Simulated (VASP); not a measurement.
**Si: single point with PBE**

The system is Si.

```
Si
1.0
     0.00000    5.01000    5.01000
     3.34000    0.00000    3.34000
     3.34000    3.34000    0.00000
Si
12
Direct
  0.00000 0.00000 0.00000
  0.00000 0.00000 0.50000
  0.00000 0.50000 0.00000
  0.00000 0.50000 0.50000
  0.33333 0.00000 0.00000
  0.33333 0.00000 0.50000
  0.33333 0.50000 0.00000
  0.33333 0.50000 0.50000
  0.66667 0.00000 0.00000
  0.66667 0.00000 0.50000
  0.66667 0.50000 0.00000
  0.66667 0.50000 0.50000
```

This isn't the form of Si at room conditions, which is diamond.

* Program: VASP 6.6.1
* Task: single point
* Functional: PBE
* Potentials or basis: VASP PAW PBE potentials, release 64 (Si)
* Cutoff: 500 eV
* k mesh: 3 × 4 × 4
* Occupations: gaussian, width 0.1 eV
* Spin: no spin polarisation

```
Pressure               : 95.1 GPa
Band gap on the k mesh : zero (bands 24 and 25 overlap by 1.73 eV)
```

Levels at points of the mesh, in eV from the Fermi level:
| k point | band 21 | band 22 | band 23 | band 24 | band 25 | band 26 | band 27 | band 28 |
| --- | --- | --- | --- | --- | --- | --- | --- | --- |
| (0.00, 0.00, 0.00) | -2.09 | -2.09 | -2.09 | -0.78 | -0.78 | -0.78 | -0.78 | 3.47 |
| (0.00, 0.50, 0.00) | -2.00 | -2.00 | 0.37 | 0.37 | 1.06 | 1.06 | 1.58 | 1.58 |
| (0.00, 0.50, 0.50) | -0.16 | -0.16 | -0.16 | -0.16 | 0.34 | 0.34 | 0.90 | 0.90 |

Wall time 63 s on 1 thread of Intel Xeon 8259CL (shared host), peak memory 0.25 GiB.

Caveat: the k points lie up to 0.41 Å⁻¹ apart, too coarse for converged energies and pressures of a metal.
